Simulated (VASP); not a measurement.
Al4C, 5 atoms in the cell. The cell holds a slab with vacuum, 5 atoms: a = 2.857 Å, b = 4.040 Å, c = 19.743 Å, α = 90.00°, β = 90.00°, γ = 90.00°. 

* Program: VASP 6.6.1
* Task: single point
* Functional: PBE
* Potentials or basis: VASP PAW PBE potentials, release 64 (Al, C)
* Cutoff: 520 eV
* k mesh: 9 × 7 × 1
* Occupations: gaussian, width 0.1 eV
* Spin: no spin polarisation
* Dipole correction: yes
* Further INCAR settings: ALGO = Normal; EDIFF = 1e-06; NBANDS = 16; NELMDL = -8

Potentials or basis: VASP PAW PBE potentials, release 64 (Al, C).

Run with:

```sh
$ cat potpaw_PBE.64/Al/POTCAR potpaw_PBE.64/C/POTCAR > POTCAR
$ mpirun -np 1 vasp_std > vasp.out
```

Hardware: 1 thread of Intel(R) Xeon(R) 6975P-C (Granite Rapids), on a shared host.

How long does it take, and how much memory?

Run time: 66 s on 1 thread of Intel(R) Xeon(R) 6975P-C (Granite Rapids), with other jobs on the host, peak memory 0.34 GiB. Counts: scf iterations 28, k points 20.
